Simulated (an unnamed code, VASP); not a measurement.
This is a calculation of Fe for VASP 6.6.1.

File INCAR:

```
ALGO     = Fast           # electronic algorithm
EDIFF    = 1E-6           # SCF threshold, eV
ENCUT    = 520            # plane-wave cutoff, eV
GGA      = PS             # functional
ISIF     = 2              # what is computed and relaxed
ISMEAR   = -1             # smearing method
ISPIN    = 2              # spin polarisation
LASPH    = T              # aspherical terms in the spheres
LCHARG   = T              # write CHGCAR
LELF     = T              # ELF
LMAXMIX  = 4              # l up to which the mixer works
LORBIT   = 11             # projections on sites
LREAL    = F              # projectors in reciprocal space
LVHAR    = T            
LWAVE    = F              # write WAVECAR
MAGMOM   = 3              # initial moments
NBANDS   = 14             # bands
NELM     = 150            # most SCF steps
PREC     = Accurate       # precision mode
SIGMA    = 0.05           # smearing width, eV
```

The input KPOINTS:

```
k-points
0
Gamma
  13 13 13
```

The input POSCAR:

```
Fe
1.0
    0.0226590000      1.9506370000      1.9837110000
    1.5405890000      0.0377440000      1.9636940000
    1.5343760000      1.9255840000      0.0420320000
Fe
1
Direct
    0.0014630000     -0.0106580000      0.0032310000
```

Potentials or basis: VASP PAW PBE potentials, release 64 (Fe).

Run with:

```bash
$ cat potpaw_PBE.64/Fe/POTCAR > POTCAR
$ mpirun -np 1 vasp_std > vasp.out
```

Question: Set up the same calculation for the unnamed code. Potentials there: unnamed-code PAW.

Answer: As run (the cutoff follows the program's own potentials):

File input.yaml:

```yaml
crystal:
  lattice:
    - [0.022659, 1.950637, 1.983711]
    - [1.540589, 0.037744, 1.963694]
    - [1.534376, 1.925584, 0.042032]
  atoms:
    - { symbol: Fe, position: [0.001463, -0.010658, 0.003231], spin: 3.0 }
hamiltonian:
  xc: pbesol
  pseudopotentials: { kind: paw }
magnetization:
  spin_polarized: true
kpoints:
  mp_grid: { grid: [13, 13, 13] }
scf:
  occupations: { method: fermi_dirac, width: 0.05 }
output:
  forces: true
  stress: true
  eigenvalues: true
```

Potentials or basis: unnamed-code PAW.

Command:

```sh
$ dft run input.yaml --threads 1 --pin off --max-ram 3584MiB --backend cpu --events-out ev --progress --plain --runs-dir out
```

Both were run:

|  | VASP | unnamed code | unnamed code less VASP |
| --- | --- | --- | --- |
| gap on the k mesh at the Fermi level (eV) | none | none | - |
| pressure (GPa) | -9.3 | -9.4 | -0.08 |
| traceless stress, the component that is largest in VASP (GPa) | -6.47 | -6.56 | -0.098 |
| net moment per atom (μB) | 2.23 | 2.21 | -0.017 |
| size of the moment on the site where the two differ most (μB) | 2.21 | 2.24 | +0.025 |

VASP's potentials were made for PBE, not for PBEsol. Site moments also hang on the region over which each program counts them. A gap of «none» marks a metal or a gap that the smearing closes. VASP's potentials hold 8 valence electrons a cell and the unnamed code's 16, so a difference there can come from the potentials and not from the codes.

How long it took:

- unnamed code: 18 s of wall time on 2 threads of an AMD EPYC 7R43 (Zen 3), started by `dft run input.yaml --threads 2 --pin off --max-ram 5632MiB --backend cpu --events-out ev --progress --plain --runs-dir out`.

Each time is that of a single run on a host shared with other jobs, which can slow it. A time includes anything else that the run computed. The unnamed code was a development build.
